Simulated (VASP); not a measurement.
# SiC (F-43m) in VASP: notebook

The runs below take SiC through single point, with PBE.

Everything below comes from runs of VASP 6.6.1. Logs are shortened: lines on timing, memory, paths and dates and some standing lists are left out, and cuts for length are marked.

**The experiment to reproduce.**

From “Insight into the structural, elastic and electronic properties of a new orthorhombic 6O-SiC polytype”, 2020, pmc:7200658, for a bulk crystal of SiC: band gap 2.4 eV (indirect).

The results are compared with them further down.

## Step 1: The cell of the first run

The structure is cubic, space group F-43m (No. 216). The conventional cell has a = 4.380 Å, b = 4.380 Å, c = 4.380 Å, α = 90.00°, β = 90.00°, γ = 90.00°. Within 2.5 Å of Si (site symmetry -43m) lie 4 C at 1.90 Å. C (site symmetry -43m) has 4 Si at 1.90 Å within 2.5 Å.

## Step 2: Single point, PBE

The input, INCAR:

```
SYSTEM = SiC
PREC = Accurate
ENCUT = 600
EDIFF = 1E-6
ISMEAR = 0
SIGMA = 0.02
LREAL = .FALSE.
LASPH = .TRUE.
NELM = 120
ALGO = Normal
ISIF = 2
LWAVE = .FALSE.
LCHARG = .FALSE.
GGA = PE
NBANDS = 11
GGA_COMPAT = .FALSE.
```

The input, KPOINTS:

```
regular mesh
0
G
  10 10 10
  0 0 0
```

The input, POSCAR:

```
SiC
1.0
    0.0000000000      2.1898440953      2.1898440953
    2.1898440953      0.0000000000      2.1898440953
    2.1898440953      2.1898440953      0.0000000000
Si C
1 1
Direct
    0.0000000000      0.0000000000      0.0000000000
    0.2500000000      0.2500000000      0.2500000000
```

Potentials or basis: VASP PAW PBE potentials, release 64 (Si, C).

On the command line:

```bash
cat potpaw_PBE.64/Si/POTCAR potpaw_PBE.64/C/POTCAR > POTCAR
mpirun -np 1 vasp_std > vasp.out
```

OUTCAR:

```text
SYSTEM = SiC
   PREC = Accurate
   ENCUT = 600
   EDIFF = 1E-6
   ISMEAR = 0
   LREAL = .FALSE.
   LASPH = .TRUE.
   NELM = 120
   ISIF = 2
   GGA = PE

 ion  position               nearest neighbor table
   1  0.000  0.000  0.000-   2 1.90   2 1.90   2 1.90   2 1.90
   2  0.250  0.250  0.250-   1 1.90   1 1.90   1 1.90   1 1.90

  LATTYP: Found a face centered cubic cell.
 ALAT       =     4.3796881906

  Lattice vectors:

 A1 = (   0.0000000000,   2.1898440953,   2.1898440953)
 A2 = (   2.1898440953,   0.0000000000,   2.1898440953)
 A3 = (   2.1898440953,   2.1898440953,   0.0000000000)

Analysis of symmetry for initial positions (statically):
=====================================================================
 Subroutine PRICEL returns:
 Original cell was already a primitive cell.

 Routine SETGRP: Setting up the symmetry group for a
 face centered cubic supercell.

 Subroutine GETGRP returns: Found 24 space group operations
 (whereof 24 operations were pure point group operations)
 out of a pool of 48 trial point group operations.

The static configuration has the point symmetry T_d .

Analysis of symmetry for dynamics (positions and initial velocities):
=====================================================================
 Subroutine PRICEL returns:
 Original cell was already a primitive cell.

 Routine SETGRP: Setting up the symmetry group for a
 face centered cubic supercell.

 Subroutine GETGRP returns: Found 24 space group operations
 (whereof 24 operations were pure point group operations)
 out of a pool of 48 trial point group operations.

The dynamic configuration has the point symmetry T_d .

 Subroutine INISYM returns: Found 24 space group operations
 (whereof 24 operations are pure point group operations),
 and found     1 'primitive' translations

----------------------------------------------------------------------------------------

                                     Primitive cell

  volume of cell :      21.0024

  direct lattice vectors                    reciprocal lattice vectors
     0.000000000  2.189844095  2.189844095    -0.228326757  0.228326757  0.228326757
     2.189844095  0.000000000  2.189844095     0.228326757 -0.228326757  0.228326757
     2.189844095  2.189844095  0.000000000     0.228326757  0.228326757 -0.228326757

  length of vectors
     3.096907219  3.096907219  3.096907219     0.395473543  0.395473543  0.395473543

  position of ions in fractional coordinates (direct lattice)
     0.000000000  0.000000000  0.000000000
     0.250000000  0.250000000  0.250000000

  ion indices of the primitive-cell ions
   primitive index   ion index
                 1           1
                 2           2

----------------------------------------------------------------------------------------

 KPOINTS: regular mesh

Automatic generation of k-mesh.
 Grid dimensions read from file:
 generate k-points for:   10   10   10

 Generating k-lattice:

  Cartesian coordinates                     Fractional coordinates (reciprocal lattice)
    -0.022832676  0.022832676  0.022832676     0.100000000  0.000000000  0.000000000
     0.022832676 -0.022832676  0.022832676     0.000000000  0.100000000  0.000000000
     0.022832676  0.022832676 -0.022832676     0.000000000  0.000000000  0.100000000

  Length of vectors
     0.039547354  0.039547354  0.039547354

  Shift w.r.t. Gamma in fractional coordinates (k-lattice)
     0.000000000  0.000000000  0.000000000

 Subroutine IBZKPT returns following result:
 ===========================================

 Found     47 irreducible k-points:

 Following reciprocal coordinates:
            Coordinates               Weight
  0.000000  0.000000  0.000000      1.000000
  0.100000  0.000000  0.000000      8.000000
  0.200000  0.000000  0.000000      8.000000
  0.300000  0.000000  0.000000      8.000000
  0.400000  0.000000  0.000000      8.000000
  0.500000  0.000000  0.000000      4.000000
[... 16 lines left out ...]
  0.300000  0.300000  0.000000      6.000000
  0.400000  0.300000  0.000000     24.000000
 [... further k-points ...]
   k-points           NKPTS =     47   k-points in BZ     NKDIM =     47   number of bands    NBANDS=     11
   number of dos      NEDOS =    301   number of ions     NIONS =      2
   total plane-waves  NPLWV =  21952
   dimension x,y,z NGX =    28 NGY =   28 NGZ =   28
   dimension x,y,z NGXF=    56 NGYF=   56 NGZF=   56
   ions per type =               1   1
   NGX,Y,Z   is equivalent  to a cutoff of  15.03, 15.03, 15.03 a.u.
   NGXF,Y,Z  is equivalent  to a cutoff of  30.06, 30.06, 30.06 a.u.
 SYSTEM =  SiC
   PREC   = accura    normal or accurate (medium, high low for compatibility)
   ISTART =      0    job   : 0-new  1-cont  2-samecut
   ICHARG =      2    charge: 1-file 2-atom 10-const
   ISPIN  =      1    spin polarized calculation?
   LNONCOLLINEAR =      F non collinear calculations
   LSORBIT =      F    spin-orbit coupling
   LASPH  =      T    aspherical Exc in radial PAW
   ENCUT  =  600.0 eV  44.10 Ry    6.64 a.u.   6.19  6.19  6.19*2*pi/ulx,y,z
   NELM   =    120;   NELMIN=  2; NELMDL= -5     # of ELM steps
   EDIFF  = 0.1E-05   stopping-criterion for ELM
   LREAL  =      F    real-space projection
   EDIFFG = 0.1E-04   stopping-criterion for IOM
   NSW    =      0    number of steps for IOM
   IBRION =     -1    ionic relax: 0-MD 1-quasi-New 2-CG
   NFREE  =      0    steps in history (QN), initial steepest desc. (CG)
   ISIF   =      2    stress and relaxation
   ISYM   =      2    0-nonsym 1-usesym 2-fastsym
   POTIM  = 0.5000    time-step for ionic-motion
   TEBEG  =    0.0;   TEEND  =   0.0 temperature during run
   PSTRESS=    0.0 pullay stress
   NELECT =       8.0000    total number of electrons
   NUPDOWN=      -1.0000    fix difference up-down
   EMIN   =  10.00;   EMAX   =-10.00  energy-range for DOS
   EFERMI =   0.00;   METHOD = LEGACY
   ISMEAR =     0;   SIGMA  =   0.02  broadening in eV -4-tet -1-fermi 0-gaus
   EFERMI_NEDOS =   21; number of points for ismear=-14 and -15
   IALGO  =     38    algorithm
   IMIX   =      4    mixing-type and parameters
     AMIX     =   0.40;   BMIX     =  1.00
     AMIX_MAG =   1.60;   BMIX_MAG =  1.00
  volume/ion in A,a.u.               =      10.50        70.87
  Fermi-wavevector in a.u.,A,eV,Ry     =   1.186720  2.242576 19.161147  1.408305
  Thomas-Fermi vector in A             =   2.322887
   LORBIT       =      0    0 simple, 1 ext, 2 COOP (PROOUT), +10 PAW based schemes
   GGA     = PE    functional components
   LHFCALC =     F    Hartree Fock is set to
   AEXX    =    0.0000 exact exchange contribution
   IVDW    =     0    specifies the selected vdW correction
   LEPSILON=     F    determine dielectric tensor
   LRPA    =     F    only Hartree local field effects (RPA)
 non-spin polarized calculation
 Gauss-broadening in eV      SIGMA  =   0.02
  energy-cutoff  :      600.00
  volume of cell :       21.00
 maximum number of plane-waves:       725
 NGX is ok and might be reduce to    28

 number of electron       8.0000000 magnetization

 Free energy of the ion-electron system (eV)
  ---------------------------------------------------
  ext. energy  EPLUGINS =         0.00000000
  ---------------------------------------------------
  free energy    TOTEN  =       -15.06218875 eV

  energy without entropy =      -15.06218875  energy(sigma->0) =      -15.06218875

 E-fermi :   8.0349     XC(G=0): -11.2913

 val. band max:        7.9399820063   @ k =   0.0000   0.0000   0.0000
 cond. band min:       9.3109964308   @ k =   0.5000   0.5000   0.0000
 fundamental gap:      1.3710144245
 Fermi energy:         8.0349177423

 k-point     1 :       0.0000    0.0000    0.0000
  band No.  band energies     occupation
      1      -7.3467      2.00000
      2       7.9400      2.00000
      3       7.9400      2.00000
      4       7.9400      2.00000
      5      13.9990      0.00000
      6      15.1453      0.00000
      7      15.1453      0.00000
      8      15.1453      0.00000
      9      22.3607      0.00000
     10      22.3607      0.00000
     11      24.1909      0.00000

 k-point     2 :       0.1000    0.0000    0.0000
  band No.  band energies     occupation
      1      -7.1536      2.00000
      2       6.9334      2.00000
      3       7.8067      2.00000
      4       7.8067      2.00000
      5      14.2820      0.00000
      6      15.3864      0.00000
      7      15.3864      0.00000
      8      15.4002      0.00000
      9      21.4267      0.00000
     10      21.4267      0.00000
     11      24.0915      0.00000

 k-point     3 :       0.2000    0.0000    0.0000
  band No.  band energies     occupation
      1      -6.5832      2.00000
      2       4.8282      2.00000
      3       7.5010      2.00000
      4       7.5010      2.00000
      5      14.0122      0.00000
      6      15.7488      0.00000
      7      15.7488      0.00000
      8      16.5849      0.00000
      9      20.7666      0.00000
     10      20.7666      0.00000
     11      23.2153      0.00000

 k-point     4 :       0.3000    0.0000    0.0000
  band No.  band energies     occupation
      1      -5.6714      2.00000
      2       2.5381      2.00000
      3       7.1862      2.00000
      4       7.1862      2.00000
      5      13.6039      0.00000
      6      15.6309      0.00000
      7      15.6309      0.00000
      8      17.5766      0.00000
      9      21.5628      0.00000
     10      21.5628      0.00000
     11      22.9282      0.00000
[... 239 lines left out ...]
 k-point    22 :      -0.2000    0.2000    0.0000
  band No.  band energies     occupation
      1      -5.3653      2.00000
      2       3.1628      2.00000
      3       4.7522      2.00000
      4       7.2929      2.00000
      5      14.4261      0.00000
      6      15.8205      0.00000
      7      16.2217      0.00000
      8      16.9766      0.00000
      9      19.4079      0.00000
     10      23.2148      0.00000
     11      26.9259      0.00000

 k-point    23 :       0.3000    0.3000    0.0000
  band No.  band energies     occupation
      1      -5.1020      2.00000
      2       3.5861      2.00000
      3       5.5991      2.00000
      4       5.5991      2.00000
      5      11.0846      0.00000
      6      13.4963      0.00000
      7      19.3287      0.00000
      8      19.3287      0.00000
      9      20.1797      0.00000
     10      24.9172      0.00000
     11      29.4723      0.00000

 k-point    24 :       0.4000    0.3000    0.0000
  band No.  band energies     occupation
      1      -4.2451      2.00000
      2       2.3766      2.00000
      3       4.8188      2.00000
      4       5.3390      2.00000
      5      10.7989      0.00000
      6      13.5032      0.00000
      7      19.4027      0.00000
      8      19.7314      0.00000
      9      21.5337      0.00000
     10      25.8807      0.00000
     11      28.9679      0.00000

 [... further k-points ...]
[... 5 lines left out ...]
  --------------------------------------------------------------------------------------
  -------------------------------------------------------------------------------------
  Total       -0.0232052     -0.0232052     -0.0232052      0.0000000      0.0000000      0.0000000
  in kB       -1.7702135     -1.7702135     -1.7702135      0.0000000      0.0000000      0.0000000
  external PRESSURE =      -1.7702135 kB  Pullay stress =       0.0000000 kB

 VOLUME and BASIS-vectors are now :
 -----------------------------------------------------------------------------
  energy-cutoff  :      600.00
  volume of cell :       21.00
      direct lattice vectors                 reciprocal lattice vectors
     0.000000000  2.189844095  2.189844095    -0.228326757  0.228326757  0.228326757
     2.189844095  0.000000000  2.189844095     0.228326757 -0.228326757  0.228326757
     2.189844095  2.189844095  0.000000000     0.228326757  0.228326757 -0.228326757

 POSITION                                       TOTAL-FORCE (eV/Angst)
 -----------------------------------------------------------------------------------
      0.00000      0.00000      0.00000        -0.000000      0.000000     -0.000000
      1.09492      1.09492      1.09492         0.000000     -0.000000      0.000000
 -----------------------------------------------------------------------------------
    total drift:                               -0.000000     -0.000000     -0.000000

  FREE ENERGIE OF THE ION-ELECTRON SYSTEM (eV)
  ---------------------------------------------------
  free  energy   TOTEN  =       -15.0621887459 eV

  energy  without entropy=      -15.0621887459  energy(sigma->0) =      -15.06218875
```

It took 13 s on 1 thread of Intel Xeon 8481C, shared host; peak memory 0.15 GiB.

Results:

| Property | Result |
| --- | --- |
| Free energy | -15.0622 eV |
| Pressure | -0.2 GPa |
| Band gap on the k mesh | 1.37 eV (least direct gap 4.53 eV) |

## Step 3: Single point, PBE (10.19 Å³/atom)

This run uses another cell than the first one, of 10.19 Å³/atom.

The input, INCAR:

```
SYSTEM = SiC
  PREC = Accurate
  ENCUT = 600
  EDIFF = 1E-6
  ISMEAR = 0
  SIGMA = 0.02
  LREAL = .False.
  LASPH = .True.
  NELM = 120
  ALGO = Normal
  ISIF = 2
  LWAVE = .False.
  LCHARG = .False.
  GGA = PE
  NBANDS = 11
  GGA_COMPAT = .False.
```

The input, KPOINTS:

```
regular mesh
0
Gamma
  10 10 10
  0 0 0
```

The input, POSCAR:

```
SiC
1.0
    0.0000000000      2.1677229456      2.1677229456
    2.1677229456      0.0000000000      2.1677229456
    2.1677229456      2.1677229456      0.0000000000
Si C
1 1
Direct
    0.0000000000      0.0000000000      0.0000000000
    0.2500000000      0.2500000000      0.2500000000
```

Potentials or basis: VASP PAW PBE potentials, release 64 (Si, C).

On the command line:

```bash
cat potpaw_PBE.64/Si/POTCAR potpaw_PBE.64/C/POTCAR > POTCAR
mpirun -np 1 vasp_std > vasp.out
```

Run time: 6.7 s. Hardware: 1 thread of Intel Xeon 8481C, shared host; peak memory 0.14 GiB.

It converged, with:

- Free energy: -15.0491 eV
- Pressure: 6.7 GPa
- Band gap on the k mesh: 1.34 eV (least direct gap 4.56 eV)

Levels at points of the mesh, in eV from the valence-band top:
| k point | band 1 | band 2 | band 3 | band 4 | band 5 | band 6 | band 7 | band 8 | band 9 |
| --- | --- | --- | --- | --- | --- | --- | --- | --- | --- |
| (0.00, 0.00, 0.00) | -15.53 | 0.00 | 0.00 | 0.00 | 6.42 | 7.42 | 7.42 | 7.42 | 14.60 |
| (0.50, 0.00, 0.00) | -11.90 | -8.62 | -1.06 | -1.06 | 5.58 | 7.29 | 7.29 | 10.14 | 16.39 |
| (0.50, 0.50, 0.00) | -10.43 | -7.84 | -3.21 | -3.21 | 1.34 | 4.38 | 14.22 | 14.22 | 14.99 |

Caveat: the cell stands under pressure. A k mesh can miss the band edges.

## Step 4: Single point, PBE (9.56 Å³/atom)

This run uses another cell than the first one, of 9.56 Å³/atom.

The input, INCAR:

```
ALGO     = Normal         # electronic algorithm
EDIFF    = 1E-6           # SCF threshold, eV
ENCUT    = 600            # plane-wave cutoff, eV
GGA      = PE             # functional
GGA_COMPAT= False        
ISIF     = 2              # what is computed and relaxed
ISMEAR   = 0              # smearing method
LASPH    = True           # aspherical terms in the spheres
LCHARG   = False          # write CHGCAR
LREAL    = False          # projectors in reciprocal space
LWAVE    = False          # write WAVECAR
NBANDS   = 11             # bands
NELM     = 120            # most SCF steps
PREC     = Accurate       # precision mode
SIGMA    = 0.02           # smearing width, eV
```

The input, KPOINTS:

```
k-points
0
Gamma
  10 10 10
```

The input, POSCAR:

```
SiC
1.0
    0.0000000000      2.1220730375      2.1220730375
    2.1220730375      0.0000000000      2.1220730375
    2.1220730375      2.1220730375      0.0000000000
Si C
1 1
Direct
    0.0000000000      0.0000000000      0.0000000000
    0.2500000000      0.2500000000      0.2500000000
```

On the command line:

```bash
cat potpaw_PBE.64/Si/POTCAR potpaw_PBE.64/C/POTCAR > POTCAR
mpirun -np 1 vasp_std > vasp.out
```

Wall time 4.7 s (1 thread of Intel Xeon 8481C, shared host); peak memory 0.14 GiB.

Results (log left out):

```yaml
Free_energy: -14.9311 eV
Pressure: 23.8 GPa
Band_gap_on_the_k_mesh: 1.28 eV (least direct gap 4.62 eV)
```

Levels at points of the mesh, in eV from the valence-band top:
```csv
k point,band 1,band 2,band 3,band 4,band 5,band 6,band 7,band 8,band 9
"(0.00, 0.00, 0.00)",-16.04,0.00,0.00,0.00,7.17,7.88,7.88,7.88,14.98
"(0.50, 0.00, 0.00)",-12.17,-8.98,-1.07,-1.07,6.17,7.56,7.56,10.50,17.20
"(0.50, 0.50, 0.00)",-10.64,-8.06,-3.34,-3.34,1.28,4.61,14.98,14.98,15.89
```

Caveat: the cell stands under pressure. A k mesh can miss the band edges.

## Step 5: Single point, PBE (10.82 Å³/atom)

This run uses another cell than the first one, of 10.82 Å³/atom.

The input, INCAR:

```
SYSTEM = SiC
PREC     = Accurate       ! precision mode
ENCUT    = 600            ! plane-wave cutoff, eV
EDIFF    = 1E-6           ! SCF threshold, eV
ISMEAR   = 0              ! smearing method
SIGMA    = 0.02           ! smearing width, eV
LREAL    = .FALSE.        ! projectors in reciprocal space
LASPH    = .TRUE.         ! aspherical terms in the spheres
NELM     = 120            ! most SCF steps
ALGO     = Normal         ! electronic algorithm
ISIF     = 2              ! what is computed and relaxed
LWAVE    = .FALSE.        ! write WAVECAR
LCHARG   = .FALSE.        ! write CHGCAR
GGA      = PE             ! functional
NBANDS   = 11             ! bands
GGA_COMPAT= .FALSE.
```

The input, KPOINTS:

```
regular mesh
0
G
  10 10 10
  0 0 0
```

The input, POSCAR:

```
SiC
1.0
    0.0000000000      2.2115271302      2.2115271302
    2.2115271302      0.0000000000      2.2115271302
    2.2115271302      2.2115271302      0.0000000000
Si C
1 1
Direct
    0.0000000000      0.0000000000      0.0000000000
    0.2500000000      0.2500000000      0.2500000000
```

On the command line:

```bash
cat potpaw_PBE.64/Si/POTCAR potpaw_PBE.64/C/POTCAR > POTCAR
mpirun -np 1 vasp_std > vasp.out
```

Run time: 13 s. Hardware: 1 thread of Intel Xeon 8481C, shared host; peak memory 0.15 GiB.

It converged, with:

```yaml
Free_energy: -15.0502 eV
Pressure: -6.1 GPa
Band_gap_on_the_k_mesh: 1.40 eV (least direct gap 4.50 eV)
```

Levels at points of the mesh, in eV from the valence-band top:
| k point | band 2 | band 3 | band 4 | band 5 | band 6 | band 7 |
| --- | --- | --- | --- | --- | --- | --- |
| (0.00, 0.00, 0.00) | 0.00 | 0.00 | 0.00 | 5.71 | 7.01 | 7.01 |
| (0.50, 0.00, 0.00) | -8.29 | -1.04 | -1.04 | 5.04 | 7.05 | 7.05 |
| (0.50, 0.50, 0.00) | -7.66 | -3.10 | -3.10 | 1.40 | 4.17 | 13.52 |

Caveat: the cell stands under tension. PBE gaps usually lie below the measured ones, often by a third to a half.

## Step 6: Overview

| cell | gap on the mesh (eV) | pressure (GPa) |
| --- | --- | --- |
| a = 3.097 Å, angles 60.0°, 2 atoms | 1.37 | -0.2 |
| a = 3.066 Å, angles 60.0°, 2 atoms | 1.34 | 6.7 |
| a = 3.001 Å, angles 60.0°, 2 atoms | 1.28 | 23.8 |
| a = 3.128 Å, angles 60.0°, 2 atoms | 1.40 | -6.1 |

Alike in all rows: task single point; level PBE; potentials or basis VASP PAW PBE potentials, release 64 (Si, C); no spin polarisation; k mesh 10 × 10 × 10; cutoff (eV) 600; smearing gaussian 0.02 eV.

Caveats: the cell stands under pressure (at least some runs); the cell stands under tension (at least some runs).

Total energies depend on the potentials used, so only differences within one code and one set of settings carry meaning.

## Step 7: Against experiment

Step 2. Against the measured gap of SiC, 2.4 eV (indirect; quoted in “Insight into the structural, elastic and electronic properties of a new orthorhombic 6O-SiC polytype”, 2020, pmc:7200658), the calculated 1.37 eV is off by -1.03 eV. The value is that of PBE on a finite k mesh, which can miss the band edges, without temperature or zero-point motion. Semilocal functionals fall short of measured gaps as a rule.
